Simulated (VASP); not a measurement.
# MgSe (F-43m) in VASP: further runs

MgSe is run at these levels: r2SCAN; tasks: single point.

Program: VASP 6.6.1. These are calculated values, not measurements. Logs are shortened: lines on timing, memory, paths and dates and some standing lists are left out, and cuts for length are marked.

## Step 1: The cell of the first run

Symmetry: F-43m, No. 216, cubic system. The conventional cell has a = 5.938 Å, b = 5.938 Å, c = 5.938 Å, α = 90.00°, β = 90.00°, γ = 90.00°. Within 3.4 Å of Mg (site symmetry -43m) lie 4 Se at 2.57 Å. Within 3.4 Å of Se (site symmetry -43m) lie 4 Mg at 2.57 Å.

## Step 2: Single point, r2SCAN

Input file POSCAR:

```
MgSe
1.0
    0.0000000000      2.9689276942      2.9689276942
    2.9689276942      0.0000000000      2.9689276942
    2.9689276942      2.9689276942      0.0000000000
Mg Se
1 1
Direct
    0.0000000000      0.0000000000      0.0000000000
    0.2500000000      0.2500000000      0.2500000000
```

Input file INCAR.step1:

```
SYSTEM = MgSe
PREC = Accurate
ENCUT = 660
ISMEAR = 0
SIGMA = 0.1
LREAL = .False.
LASPH = .True.
NELM = 120
NBANDS = 11
GGA = PE
ALGO = Normal
EDIFF = 1E-5
LWAVE = .True.
LCHARG = .False.
GGA_COMPAT = .False.
```

Input file INCAR.step2:

```
SYSTEM = MgSe
PREC = Accurate
ENCUT = 660
EDIFF = 1E-6
ISMEAR = 0
SIGMA = 0.1
LREAL = .False.
LASPH = .True.
NELM = 120
ALGO = Normal
ISIF = 2
LWAVE = .False.
LCHARG = .True.
METAGGA = R2SCAN
LMIXTAU = .True.
LELF = .True.
LVHAR = .True.
NBANDS = 11
ISTART = 1
GGA_COMPAT = .False.
```

Input file KPOINTS:

```
Automatic mesh
0
Gamma
  4 4 4
  0 0 0
```

Potentials or basis: VASP PAW PBE potentials, release 64 (Mg, Se).

Command:

```sh
$ cat potpaw_PBE.64/Mg/POTCAR potpaw_PBE.64/Se/POTCAR > POTCAR
$ cp INCAR.step1 INCAR
$ mpirun -np 1 vasp_std > vasp.out
$ cp INCAR.step2 INCAR
$ mpirun -np 1 vasp_std > vasp.out
```

OUTCAR:

```text
SYSTEM = MgSe
   PREC = Accurate
   ENCUT = 660
   EDIFF = 1E-6
   ISMEAR = 0
   LREAL = .False.
   LASPH = .True.
   NELM = 120
   ISIF = 2
   METAGGA = R2SCAN
   ISTART = 1

 ion  position               nearest neighbor table
   1  0.000  0.000  0.000-   2 2.57   2 2.57   2 2.57   2 2.57
   2  0.250  0.250  0.250-   1 2.57   1 2.57   1 2.57   1 2.57

  LATTYP: Found a face centered cubic cell.
 ALAT       =     5.9378553884

  Lattice vectors:

 A1 = (   0.0000000000,   2.9689276942,   2.9689276942)
 A2 = (   2.9689276942,   0.0000000000,   2.9689276942)
 A3 = (   2.9689276942,   2.9689276942,   0.0000000000)

Analysis of symmetry for initial positions (statically):
=====================================================================
 Subroutine PRICEL returns:
 Original cell was already a primitive cell.

 Routine SETGRP: Setting up the symmetry group for a
 face centered cubic supercell.

 Subroutine GETGRP returns: Found 24 space group operations
 (whereof 24 operations were pure point group operations)
 out of a pool of 48 trial point group operations.

The static configuration has the point symmetry T_d .

Analysis of symmetry for dynamics (positions and initial velocities):
=====================================================================
 Subroutine PRICEL returns:
 Original cell was already a primitive cell.

 Routine SETGRP: Setting up the symmetry group for a
 face centered cubic supercell.

 Subroutine GETGRP returns: Found 24 space group operations
 (whereof 24 operations were pure point group operations)
 out of a pool of 48 trial point group operations.

The dynamic configuration has the point symmetry T_d .

 Subroutine INISYM returns: Found 24 space group operations
 (whereof 24 operations are pure point group operations),
 and found     1 'primitive' translations

----------------------------------------------------------------------------------------

                                     Primitive cell

  volume of cell :      52.3394

  direct lattice vectors                    reciprocal lattice vectors
     0.000000000  2.968927694  2.968927694    -0.168410972  0.168410972  0.168410972
     2.968927694  0.000000000  2.968927694     0.168410972 -0.168410972  0.168410972
     2.968927694  2.968927694  0.000000000     0.168410972  0.168410972 -0.168410972

  length of vectors
     4.198697811  4.198697811  4.198697811     0.291696361  0.291696361  0.291696361

[... 69 lines left out ...]
   ISIF   =      2    stress and relaxation
   ISYM   =      2    0-nonsym 1-usesym 2-fastsym
   POTIM  = 0.5000    time-step for ionic-motion
   TEBEG  =    0.0;   TEEND  =   0.0 temperature during run
   PSTRESS=    0.0 pullay stress
   NELECT =       8.0000    total number of electrons
   NUPDOWN=      -1.0000    fix difference up-down
   EMIN   =  10.00;   EMAX   =-10.00  energy-range for DOS
   EFERMI =   0.00;   METHOD = LEGACY
   ISMEAR =     0;   SIGMA  =   0.10  broadening in eV -4-tet -1-fermi 0-gaus
   EFERMI_NEDOS =   21; number of points for ismear=-14 and -15
   IALGO  =     38    algorithm
   IMIX   =      4    mixing-type and parameters
     AMIX     =   0.40;   BMIX     =  1.00
     AMIX_MAG =   1.60;   BMIX_MAG =  1.00
  volume/ion in A,a.u.               =      26.17       176.60
  Fermi-wavevector in a.u.,A,eV,Ry     =   0.875310  1.654096 10.424342  0.766168
  Thomas-Fermi vector in A             =   1.994963
   LORBIT       =      0    0 simple, 1 ext, 2 COOP (PROOUT), +10 PAW based schemes
   METAGGA = R2SCAN    functional components
   LHFCALC =     F    Hartree Fock is set to
   AEXX    =    0.0000 exact exchange contribution
   IVDW    =     0    specifies the selected vdW correction
   LEPSILON=     F    determine dielectric tensor
   LRPA    =     F    only Hartree local field effects (RPA)
 non-spin polarized calculation
 Gauss-broadening in eV      SIGMA  =   0.10
  energy-cutoff  :      660.00
  volume of cell :       52.34
 maximum number of plane-waves:      2044
   NGX = 17   NGY = 17   NGZ = 17

 number of electron       8.0000000 magnetization

 Free energy of the ion-electron system (eV)
  ---------------------------------------------------
  ext. energy  EPLUGINS =         0.00000000
  ---------------------------------------------------
  free energy    TOTEN  =       -21.38247900 eV

  energy without entropy =      -21.38247900  energy(sigma->0) =      -21.38247900

 E-fermi :   0.8615     XC(G=0):  -8.5498

 val. band max:        0.3965680609   @ k =   0.0000   0.0000   0.0000
 cond. band min:       3.7311301542   @ k =   0.0000   0.0000   0.0000
 fundamental gap:      3.3345620933
 Fermi energy:         0.8615358126

 k-point     1 :       0.0000    0.0000    0.0000
  band No.  band energies     occupation
      1     -11.6175      2.00000
      2       0.3966      2.00000
      3       0.3966      2.00000
      4       0.3966      2.00000
      5       3.7311      0.00000
      6       8.1680      0.00000
      7       8.1680      0.00000
      8       8.1680      0.00000
      9      11.3359      0.00000
     10      11.3359      0.00000
     11      13.0409      0.00000
[... 85 lines left out ...]
 k-point     8 :      -0.2500    0.5000    0.2500
  band No.  band energies     occupation
      1     -10.8342      2.00000
      2      -2.0524      2.00000
      3      -1.5148      2.00000
      4      -1.0080      2.00000
      5       6.0484      0.00000
      6       8.3006      0.00000
      7       8.6510      0.00000
      8       8.7138      0.00000
      9      12.9094      0.00000
     10      14.2200      0.00000
     11      14.6983      0.00000

------------------------ aborting loop because EDIFF is reached ----------------------------------------

  FORCE on cell =-STRESS in cart. coord.  units (eV):
  Direction    XX          YY          ZZ          XY          YZ          ZX
  --------------------------------------------------------------------------------------
  -------------------------------------------------------------------------------------
  Total        0.0378610      0.0378610      0.0378610      0.0000000      0.0000000     -0.0000000
  in kB        1.1589754      1.1589754      1.1589754      0.0000000      0.0000000     -0.0000000
  external PRESSURE =       1.1589754 kB  Pullay stress =       0.0000000 kB

 VOLUME and BASIS-vectors are now :
 -----------------------------------------------------------------------------
  energy-cutoff  :      660.00
  volume of cell :       52.34
      direct lattice vectors                 reciprocal lattice vectors
     0.000000000  2.968927694  2.968927694    -0.168410972  0.168410972  0.168410972
     2.968927694  0.000000000  2.968927694     0.168410972 -0.168410972  0.168410972
     2.968927694  2.968927694  0.000000000     0.168410972  0.168410972 -0.168410972

 POSITION                                       TOTAL-FORCE (eV/Angst)
 -----------------------------------------------------------------------------------
      0.00000      0.00000      0.00000        -0.000000     -0.000000     -0.000000
      1.48446      1.48446      1.48446         0.000000      0.000000      0.000000
 -----------------------------------------------------------------------------------
    total drift:                                0.000000      0.000000      0.000000

  FREE ENERGIE OF THE ION-ELECTRON SYSTEM (eV)
  ---------------------------------------------------
  free  energy   TOTEN  =       -21.3824789966 eV

  energy  without entropy=      -21.3824789966  energy(sigma->0) =      -21.38247900
```

Run time: 45 s. Hardware: 1 thread of Intel Xeon Platinum 8259CL at 2.50GHz (Skylake/Cascade Lake), shared host; peak memory 0.22 GiB.

What came out:

| Item | Value |
| --- | --- |
| Free energy | -21.3825 eV |
| Pressure | 0.1 GPa |
| Band gap on the k mesh | 3.33 eV, direct |

Caveat: the k points lie up to 0.46 Å⁻¹ apart; the PAW data sets were made with another functional, which shifts forces and pressure a little. r2SCAN opens gaps a little over a GGA but as a rule still falls short of measured ones.

## Step 3: Single point, r2SCAN

POSCAR is that of step 2.

Input file INCAR.step1:

```
ALGO = Normal
EDIFF = 1E-5
ENCUT = 660
GGA = PE
GGA_COMPAT = False
ISMEAR = 0
LASPH = True
LCHARG = False
LREAL = False
LWAVE = True
NBANDS = 11
NELM = 120
PREC = Accurate
SIGMA = 0.1
```

Input file INCAR.step2:

```
ALGO = Normal
EDIFF = 1E-6
ENCUT = 660
GGA_COMPAT = False
ISIF = 2
ISMEAR = 0
ISTART = 1
LASPH = True
LCHARG = False
LMIXTAU = True
LREAL = False
LWAVE = False
METAGGA = R2SCAN
NBANDS = 11
NELM = 120
PREC = Accurate
SIGMA = 0.1
```

Input file KPOINTS:

```
k-points
0
Gamma
  4 4 4
```

Potentials or basis: VASP PAW PBE potentials, release 64 (Mg, Se).

Command:

```sh
$ cat potpaw_PBE.64/Mg/POTCAR potpaw_PBE.64/Se/POTCAR > POTCAR
$ cp INCAR.step1 INCAR
$ mpirun -np 1 vasp_std > vasp.out
$ cp INCAR.step2 INCAR
$ mpirun -np 1 vasp_std > vasp.out
```

Run time: 44 s. Hardware: 1 thread of Intel Xeon Platinum 8259CL at 2.50GHz (Skylake/Cascade Lake), shared host; peak memory 0.22 GiB.

Results (log left out):

* Free energy: -21.3825 eV
* Pressure: 0.1 GPa
* Band gap on the k mesh: 3.33 eV, direct

Levels at points of the mesh, in eV from the valence-band top:
```csv
k point,band 2,band 3,band 4,band 5,band 6,band 7
"(0.00, 0.00, 0.00)",0.00,0.00,0.00,3.33,7.77,7.77
"(0.50, 0.00, 0.00)",-3.23,-0.37,-0.37,4.91,7.52,7.52
"(0.50, 0.50, 0.00)",-2.94,-1.13,-1.13,3.87,5.50,11.68
```

Caveat: the k points lie up to 0.46 Å⁻¹ apart; the PAW data sets were made with another functional, which shifts forces and pressure a little.
